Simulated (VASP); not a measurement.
A run of VASP 6.6.1 is set up as follows.

Contents of INCAR:

```
SYSTEM = MoN2
PREC = Accurate
ENCUT = 520
EDIFF = 1E-6
ISMEAR = 0
SIGMA = 0.15
LREAL = .False.
LASPH = .True.
NELM = 60
ALGO = Normal
ISIF = 2
LWAVE = .False.
LCHARG = .False.
GGA = PE
NBANDS = 33
```

The input KPOINTS:

```
regular mesh
0
Gamma
  12 12 18
  0 0 0
```

Contents of POSCAR:

```
MoN2
1.0
    4.3330619473      0.0108326549      0.0000000000
    0.0108326549      4.3330619473      0.0000000000
    0.0000000000      0.0000000000      2.7518917152
Mo N
2 4
Direct
    0.5000000000      0.5000000000      0.0000000000
    0.0000000000      0.0000000000      0.0000000000
    0.8879039728      0.3879039728      0.5000000000
    0.1120960272      0.6120960272      0.5000000000
    0.3879039728      0.1120960272      0.5000000000
    0.6120960272      0.8879039728      0.5000000000
```

Potentials or basis: VASP PAW PBE potentials, release 64 (Mo_sv, N).

Run with:

```console
$ cat potpaw_PBE.64/Mo_sv/POTCAR potpaw_PBE.64/N/POTCAR > POTCAR
$ mpirun -np 1 vasp_std > vasp.out
```

**Question.** What does it give for the band gap on the k mesh?

**Answer.** Zero (bands 24 and 25 overlap by 2.19 eV).

**Question.** Estimate the largest force.

**Answer.** 0.125 eV/Å.

**Question.** What does it give for the pressure?

**Answer.** 0.6 GPa.

Stress tensor (GPa, compression positive):
```
 0.68 -1.40  0.00
-1.40  0.68  0.00
 0.00  0.00  0.44
```

Caveat: the cell differs from its parent crystal (strain +0.0050 x Voigt [0, 0, 0, 0, 0, 1]).

The PBE single point behind this (6 atoms in its input) took 2.9 min of wall time on one MPI rank of Intel Xeon 6975P-C (Granite Rapids). The host was shared with other jobs.
